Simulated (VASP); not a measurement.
Crystal: MnO.

```xyz
2
Lattice="3.1438 0.0000 0.0000 1.5719 2.7226 0.0000 1.5719 0.9075 2.5669" Properties=species:S:1:pos:R:3 pbc="T T T"
Mn    0.0000    0.0000    0.0000
O     3.1438    1.8151    1.2834
```

Base run:

| Property | Result |
| --- | --- |
| Program | VASP 6.6.1 |
| Functional | PBE |
| Potentials or basis | VASP PAW PBE potentials, release 64 (Mn_pv, O) |
| Cutoff | 600 eV |
| k mesh | 9 × 9 × 9 |
| Occupations | methfessel-paxton, width 0.25 eV |
| Spin | collinear spin, ferromagnetic start |
| Starting moments | [4.0, 0.0] μB |

Its results: pressure -0.2 GPa; net moment 4.77 μB per cell; site moments Mn +4.33; O +0.20 μB.

Task: The run is repeated on the same cell with these changes: occupations from methfessel-paxton, width 0.25 eV to methfessel-paxton, width 0.025 eV. What comes out?

Result: Pressure -1.2 GPa; net moment 4.73 μB per cell; site moments Mn +4.30; O +0.19 μB.

Caveats: a cell with one magnetic atom can't hold antiferromagnetic order, which such compounds often take.

Of two timed runs behind this (PBE single point; inputs of 2 atoms), the shorter needed 50 s of wall time and the longer 66 s, on one MPI rank of Intel Xeon (Emerald Rapids) or Intel Xeon 8481C. Launch command: `mpirun -np 1 vasp_std > vasp.out`. The hosts were shared with other jobs, which can slow a run.
